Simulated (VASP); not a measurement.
## ZrO2: single point with PBE

ZrO2:

```
Zr O
1.0
     3.59610    0.00000    0.00000
     0.00000    3.59610    0.00000
     0.00000    0.00000    5.17700
Zr O
2 4
Direct
  0.00110 0.00386 0.99918
  0.50766 0.50206 0.49511
  0.99524 0.48201 0.20210
  0.99913 0.49868 0.70319
  0.50038 0.00068 0.30318
  0.49648 0.01272 0.79724
```

```
Program                : VASP 6.6.1
Task                   : single point
Functional             : PBE
Potentials or basis    : VASP PAW PBE potentials, release 64 (Zr_sv, O)
Cutoff                 : 600 eV
k mesh                 : 6 × 6 × 6, shifted
Occupations            : gaussian, width 0.05 eV
Spin                   : no spin polarisation
Dipole correction      : no
Further INCAR settings : ALGO = Normal; EDIFF = 1e-06; NBANDS = 33
```

```yaml
Pressure: 6.4 GPa
Largest_force: 1.236 eV/Å
Band_gap_on_the_k_mesh: 4.29 eV (least direct gap 4.37 eV)
```

Forces in eV/Å, atoms in the order of the input:
```
Zr  -0.136 -0.569 -0.436
Zr  -0.216 -0.179  0.764
O    0.079  1.229  0.108
O    0.137  0.215 -0.180
O   -0.091 -0.377 -0.530
O    0.228 -0.318  0.275
```

Stress tensor (GPa, compression positive):
```
4.44 0.04 0.13
0.04 7.76 1.20
0.13 1.20 7.11
```

Levels at points of the mesh, in eV from the valence-band top:
```tsv
k point	band 20	band 21	band 22	band 23	band 24	band 25	band 26	band 27	band 28	band 29
(0.08, 0.08, 0.08)	-1.21	-0.71	-0.42	-0.13	-0.08	4.30	4.72	5.19	5.29	6.82
```

Run time: 7.7 min on 1 thread of Oxide Virtual Turin-like Processor (shared host), peak memory 0.31 GiB.

Caveat: the cell stands under pressure; a shifted mesh leaves out Γ, where band edges can lie; forces of over 1 eV/Å act on the atoms, so gaps and moduli don't describe the material at rest. PBE gaps usually lie below the measured ones, often by a third to a half.
